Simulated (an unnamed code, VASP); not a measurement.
## Two plane-wave programs on SrO

```
CELL_PARAMETERS angstrom
-0.01266 2.52587 2.52587
2.52587 -0.01266 2.52587
2.52587 2.52587 -0.01266
ATOMIC_POSITIONS crystal
Sr 0.50000 0.50000 0.50000
O 0.00000 0.00000 0.00000
```

Change from the starting cell: equal xy, yz and zx engineering shears of -0.5 %, PAW files.

Alike in both runs: task relaxation of the atoms; functional LDA; k mesh 8 × 8 × 8; no spin polarisation.

|  | VASP | unnamed code |
| --- | --- | --- |
| version | VASP 6.6.1 | unnamed code |
| potentials or method | VASP PAW LDA potentials, release 64 (Sr_sv, O) | PAW with the unnamed code's default frozen-core files, scalar-relativistic |
| plane-wave cutoff (eV) | 520 | 420 |
| occupations | gaussian, width 0.01 eV | fixed |
| valence electrons in the cell | 16 | 16 |

VASP gave:

```
gap on the k mesh at the Fermi level, each at its own relaxed structure (eV) : 3.05
```

Task: Which values does the unnamed code return?

Result: gap on the k mesh at the Fermi level, each at its own relaxed structure (eV): 3.11.

LDA's correlation is that of Perdew and Zunger in VASP and of Perdew and Wang (1992) in the unnamed code.

Noted on VASP's run: the relaxation stopped at its first step, so nothing moved.

Time and hardware:

- unnamed code: 2.3 s of wall time on 1 thread of an Arm Neoverse V1, started by `dft run input.yaml --threads 1 --pin off --max-ram 3072MiB --backend cpu --events-out ev --progress --plain --runs-dir out`.

Each time is that of a single run on a shared host, so it is rough. The unnamed code's time covers its whole relaxation. The unnamed code was a development build.
